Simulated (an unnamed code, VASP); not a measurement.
# One calculation of InO, two programs

```
In O
1.0
     3.59176    0.00000    0.00000
    -1.79588    3.11055    0.00000
     0.00000    0.00000   16.51218
In O
2 2
Cartesian
  1.7959 1.0369 9.7425
  1.7959 1.0369 6.7696
  0.0000 0.0000 10.5656
  0.0000 0.0000 5.9466
```

Change from the starting cell: strain +0.040 along x and y, +0.040 along z, atoms carried along.

Alike in both runs: task single point; functional r2SCAN; k mesh 12 × 12 × 2; occupations gaussian, width 0.05 eV; no spin polarisation.

```csv
,VASP,unnamed code
version,VASP 6.6.1,unnamed code
potentials or method,"VASP PAW PBE potentials, release 64 (In_d, O)","scalar-relativistic, plane waves, PAW"
plane-wave cutoff (eV),520,500
valence electrons in the cell,38,38
```

The unnamed code gave:

| Property | Result |
| --- | --- |
| gap on the k mesh at the Fermi level (eV) | 0.57 |
| least direct gap on the mesh (eV) | 1.06 |
| rms of the force components (eV/Å) | 0.546 |

Question: Estimate VASP's values.

Answer: gap on the k mesh at the Fermi level (eV): 0.56; least direct gap on the mesh (eV): 1.05; rms of the force components (eV/Å): 0.520.

VASP's potentials were made for PBE, not for r2SCAN. Atom by atom the forces differ by 0.027 eV/Å (rms over components). The functional is the same, so the differences come from potentials, cutoffs and numerics.

Run times:

|  | VASP | unnamed code |
| --- | --- | --- |
| wall time | not given | 11 s |
| run on | 1 core | 1 thread |
| processor | Intel Xeon 6975P-C (Granite Rapids) | AMD EPYC 9R45 (Zen 5) |
| launch command | `mpirun -np 1 vasp_std > vasp.out` | `dft run input.yaml --threads 1 --pin off --max-ram 2560MiB --backend cpu --events-out ev --progress --plain --runs-dir out` |

Each run was timed once on a host shared with other jobs, which can slow it. A run may also have computed things that aren't shown. The unnamed code was a development build. These times show the scale of the cost.
